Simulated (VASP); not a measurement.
# Si2GeO6 (C2) in VASP: single point with PBE

Aim: the single point of Si2GeO6 with PBE.

All numbers are computed with VASP 6.6.1; they aren't measurements. Logs are shortened: lines on timing, memory, paths and dates and some standing lists are left out, and cuts for length are marked.

## 1. The cell of the first run

The structure is monoclinic, space group C2 (No. 5). Conventional cell: a = 8.805 Å, b = 4.999 Å, c = 5.572 Å, α = 90.00°, β = 90.65°, γ = 90.00°. Within 2.2 Å of Si (site symmetry 1) lie 4 O at 1.63 to 1.64 Å. Within 2.3 Å of Ge (site symmetry 2) lie 4 O at 1.75 to 1.76 Å. O (site symmetry 1) has 2 Si at 1.63 Å within 2.2 Å. O (site symmetry 1) has 1 Si at 1.63 Å and 1 Ge at 1.76 Å within 2.2 Å. Within 2.2 Å of O (site symmetry 1) lie 1 Si at 1.64 Å and 1 Ge at 1.75 Å.

## 2. Single point, PBE

INCAR reads:

```
  PREC = Accurate
  ENCUT = 600
  EDIFF = 1E-6
  ISMEAR = 0
  SIGMA = 0.01
  LREAL = False
  LASPH = True
  NELM = 120
  ALGO = Normal
  ISIF = 2
  LWAVE = False
  LCHARG = False
  GGA = PE
  NBANDS = 39
  GGA_COMPAT = False
```

KPOINTS reads:

```
regular mesh
0
Gamma
  6 6 4
```

POSCAR reads:

```
Si2GeO6
1.0
    4.4024349157     -2.4992802996     -0.0003030031
    4.4024349157      2.4992802996     -0.0003030031
   -0.0632412998      0.0000000000      5.5720477132
Si Ge O
2 1 6
Direct
    0.9983557915      0.4665466619      0.1629753340
    0.5334533381      0.0016442085      0.8370246660
    0.4703500628      0.5296499372      0.5000000000
    0.2774712104      0.1487436757      0.0500218076
    0.6050250594      0.2588427521      0.7326651523
    0.1187384611      0.5958074956      0.3827585995
    0.4041925044      0.8812615389      0.6172414005
    0.8512563243      0.7225287896      0.9499781924
    0.7411572479      0.3949749406      0.2673348477
```

Potentials or basis: VASP PAW PBE potentials, release 64 (Si, Ge_d, O).

Launch:

```
$ cat potpaw_PBE.64/Si/POTCAR potpaw_PBE.64/Ge_d/POTCAR potpaw_PBE.64/O/POTCAR > POTCAR
$ mpirun -np 1 vasp_std > vasp.out
```

OUTCAR:

```text
PREC = Accurate
   ENCUT = 600
   EDIFF = 1E-6
   ISMEAR = 0
   LREAL = False
   LASPH = True
   NELM = 120
   ISIF = 2
   GGA = PE

 ion  position               nearest neighbor table
   1  0.998  0.467  0.163-   4 1.63   8 1.63   9 1.63   6 1.64   2 3.11   2 3.11
   2  0.533  0.002  0.837-   8 1.63   4 1.63   5 1.63   7 1.64   1 3.11   1 3.11
   3  0.470  0.530  0.500-   6 1.75   7 1.75   5 1.76   9 1.76
   4  0.277  0.149  0.050-   1 1.63   2 1.63
   5  0.605  0.259  0.733-   2 1.63   3 1.76
   6  0.119  0.596  0.383-   1 1.64   3 1.75
   7  0.404  0.881  0.617-   2 1.64   3 1.75
   8  0.851  0.723  0.950-   2 1.63   1 1.63
   9  0.741  0.395  0.267-   1 1.63   3 1.76

  LATTYP: Found a base centered monoclinic cell.
 ALAT       =     8.8048698523
 B/A-ratio  =     0.5677040868
 C/A-ratio  =     0.6328777916
 COS(beta)  =    -0.0114178321

  Lattice vectors:

 A1 = (   4.4024349157,  -2.4992802996,  -0.0003030031)
 A2 = (   4.4024349157,   2.4992802996,  -0.0003030031)
 A3 = (  -0.0632412998,   0.0000000000,   5.5720477132)

Analysis of symmetry for initial positions (statically):
=====================================================================
 Subroutine PRICEL returns:
 Original cell was already a primitive cell.

 Routine SETGRP: Setting up the symmetry group for a
 base centered monoclinic supercell.

 Subroutine GETGRP returns: Found  2 space group operations
 (whereof  2 operations were pure point group operations)
 out of a pool of  4 trial point group operations.

The static configuration has the point symmetry C_2 .

Analysis of symmetry for dynamics (positions and initial velocities):
=====================================================================
 Subroutine PRICEL returns:
 Original cell was already a primitive cell.

 Routine SETGRP: Setting up the symmetry group for a
 base centered monoclinic supercell.

 Subroutine GETGRP returns: Found  2 space group operations
 (whereof  2 operations were pure point group operations)
 out of a pool of  4 trial point group operations.

The dynamic configuration has the point symmetry C_2 .

 Subroutine INISYM returns: Found  2 space group operations
[... 106 lines left out ...]
   LNONCOLLINEAR =      F non collinear calculations
   LSORBIT =      F    spin-orbit coupling
   LASPH  =      T    aspherical Exc in radial PAW
   ENCUT  =  600.0 eV  44.10 Ry    6.64 a.u.  10.11 10.11 11.13*2*pi/ulx,y,z
   NELM   =    120;   NELMIN=  2; NELMDL= -5     # of ELM steps
   EDIFF  = 0.1E-05   stopping-criterion for ELM
   LREAL  =      F    real-space projection
   EDIFFG = 0.1E-04   stopping-criterion for IOM
   NSW    =      0    number of steps for IOM
   IBRION =     -1    ionic relax: 0-MD 1-quasi-New 2-CG
   NFREE  =      0    steps in history (QN), initial steepest desc. (CG)
   ISIF   =      2    stress and relaxation
   ISYM   =      2    0-nonsym 1-usesym 2-fastsym
   POTIM  = 0.5000    time-step for ionic-motion
   TEBEG  =    0.0;   TEEND  =   0.0 temperature during run
   PSTRESS=    0.0 pullay stress
   NELECT =      58.0000    total number of electrons
   NUPDOWN=      -1.0000    fix difference up-down
   EMIN   =  10.00;   EMAX   =-10.00  energy-range for DOS
   EFERMI =   0.00;   METHOD = LEGACY
   ISMEAR =     0;   SIGMA  =   0.01  broadening in eV -4-tet -1-fermi 0-gaus
   EFERMI_NEDOS =   21; number of points for ismear=-14 and -15
   IALGO  =     38    algorithm
   IMIX   =      4    mixing-type and parameters
     AMIX     =   0.40;   BMIX     =  1.00
     AMIX_MAG =   1.60;   BMIX_MAG =  1.00
  volume/ion in A,a.u.               =      13.62        91.94
  Fermi-wavevector in a.u.,A,eV,Ry     =   1.275557  2.410454 22.137317  1.627047
  Thomas-Fermi vector in A             =   2.408263
   LORBIT       =      0    0 simple, 1 ext, 2 COOP (PROOUT), +10 PAW based schemes
   GGA     = PE    functional components
   LHFCALC =     F    Hartree Fock is set to
   AEXX    =    0.0000 exact exchange contribution
   IVDW    =     0    specifies the selected vdW correction
   LEPSILON=     F    determine dielectric tensor
   LRPA    =     F    only Hartree local field effects (RPA)
 non-spin polarized calculation
 Gauss-broadening in eV      SIGMA  =   0.01
  energy-cutoff  :      600.00
  volume of cell :      122.62
 maximum number of plane-waves:      4124
   NGX = 21   NGY = 21   NGZ = 23

 number of electron      58.0000000 magnetization

 Free energy of the ion-electron system (eV)
  ---------------------------------------------------
  ext. energy  EPLUGINS =         0.00000000
  ---------------------------------------------------
  free energy    TOTEN  =       -66.59234895 eV

  energy without entropy =      -66.59234895  energy(sigma->0) =      -66.59234895

 E-fermi :   0.5922     XC(G=0):  -9.1051

 val. band max:        0.5364741553   @ k =  -0.3333   0.3333   0.0000
 cond. band min:       5.0860282324   @ k =   0.0000   0.0000   0.0000
 fundamental gap:      4.5495540771
 Fermi energy:         0.5922271972

 k-point     1 :       0.0000    0.0000    0.0000
  band No.  band energies     occupation
      1     -22.7805      2.00000
      2     -22.7630      2.00000
      3     -22.7563      2.00000
      4     -22.5094      2.00000
      5     -22.5004      2.00000
      6     -18.5209      2.00000
[... 997 lines left out ...]
     38      12.0375      0.00000
     39      12.2147      0.00000

 [... further k-points ...]
[... 5 lines left out ...]
  --------------------------------------------------------------------------------------
  -------------------------------------------------------------------------------------
  Total       -0.2059356     -0.2468549     -0.2119220      0.0000000      0.0000000      0.0006508
  in kB       -2.6908512     -3.2255219     -2.7690718      0.0000000      0.0000000      0.0085032
  external PRESSURE =      -2.8951483 kB  Pullay stress =       0.0000000 kB

 VOLUME and BASIS-vectors are now :
 -----------------------------------------------------------------------------
  energy-cutoff  :      600.00
  volume of cell :      122.62
      direct lattice vectors                 reciprocal lattice vectors
     4.402434916 -2.499280300 -0.000303003     0.113573602 -0.200057593  0.001289031
     4.402434916  2.499280300 -0.000303003     0.113573602  0.200057593  0.001289031
    -0.063241300  0.000000000  5.572047713     0.000012352  0.000000000  0.179467376

 POSITION                                       TOTAL-FORCE (eV/Angst)
 -----------------------------------------------------------------------------------
      6.43883     -1.32914      0.90766        -0.009240     -0.010464     -0.012477
      2.30280     -1.32914      4.66378         0.009240     -0.010464      0.012477
      4.37081      0.14821      2.78572         0.000000      0.014572      0.000000
      1.87322     -0.32173      0.27859         0.008234      0.000495     -0.005867
      3.75679     -0.86521      4.08218         0.029883      0.046457     -0.054255
      3.12154      1.19233      2.13253         0.051961     -0.043774      0.030286
      5.62009      1.19233      3.43891        -0.051961     -0.043774     -0.030286
      6.86841     -0.32173      5.29285        -0.008234      0.000495      0.005867
      4.98484     -0.86521      1.48926        -0.029883      0.046457      0.054255
 -----------------------------------------------------------------------------------
    total drift:                               -0.000000      0.000582     -0.000000

  FREE ENERGIE OF THE ION-ELECTRON SYSTEM (eV)
  ---------------------------------------------------
  free  energy   TOTEN  =       -66.5923489533 eV

  energy  without entropy=      -66.5923489533  energy(sigma->0) =      -66.59234895
```

OSZICAR:

```text
N       E                     dE             d eps       ncg     rms          rms(c)
DAV:   1     0.605253198958E+03    0.60525E+03   -0.31542E+04  4862   0.262E+03
DAV:   2     0.218534451492E+02   -0.58340E+03   -0.54977E+03  4345   0.846E+02
DAV:   3    -0.699096026120E+02   -0.91763E+02   -0.90993E+02  4188   0.183E+02
DAV:   4    -0.759613661609E+02   -0.60518E+01   -0.60390E+01  4941   0.555E+01
DAV:   5    -0.761075694107E+02   -0.14620E+00   -0.14616E+00  4540   0.782E+00    0.229E+01
DAV:   6    -0.664050645392E+02    0.97025E+01   -0.33035E+01  5248   0.917E+01    0.958E+00
DAV:   7    -0.665990150039E+02   -0.19395E+00   -0.32431E+00  4478   0.853E+00    0.442E+00
DAV:   8    -0.665902379454E+02    0.87771E-02   -0.26570E-01  5663   0.475E+00    0.130E+00
DAV:   9    -0.665905750992E+02   -0.33715E-03   -0.76548E-02  6044   0.255E+00    0.269E-01
DAV:  10    -0.665917000193E+02   -0.11249E-02   -0.50335E-03  4969   0.628E-01    0.139E-01
DAV:  11    -0.665922495464E+02   -0.54953E-03   -0.60043E-04  4564   0.165E-01    0.617E-02
DAV:  12    -0.665923319965E+02   -0.82450E-04   -0.62557E-05  4511   0.558E-02    0.165E-02
DAV:  13    -0.665923480183E+02   -0.16022E-04   -0.25923E-05  4724   0.393E-02    0.632E-03
DAV:  14    -0.665923489533E+02   -0.93503E-06   -0.25176E-06  4013   0.101E-02
   1 F= -.66592349E+02 E0= -.66592349E+02  d E =-.248014E-17
```

stdout:

```text
POSCAR found type information on POSCAR SiGeO
 POSCAR found :  3 types and       9 ions
 scaLAPACK will be used
 LDA part: xc-table for (Slater+PW92), standard interpolation
 POSCAR, INCAR and KPOINTS ok, starting setup
 FFT: planning ... GRIDC
 FFT: planning ... GRID_SOFT
 FFT: planning ... GRID
 WAVECAR not read
 entering main loop
```

Wall time 6 min (1 thread of Oxide Virtual Turin-like, shared host); peak memory 0.37 GiB.

What came out:

- Free energy: -66.5923 eV
- Pressure: -0.3 GPa
- Largest force: 0.077 eV/Å
- Band gap on the k mesh: 4.55 eV (least direct gap 4.73 eV)

Forces on the atoms (eV/Å):
```
Si  -0.009 -0.010 -0.012
Si   0.009 -0.010  0.012
Ge   0.000  0.015  0.000
O    0.008  0.000 -0.006
O    0.030  0.046 -0.054
O    0.052 -0.044  0.030
O   -0.052 -0.044 -0.030
O   -0.008  0.000  0.006
O   -0.030  0.046  0.054
```
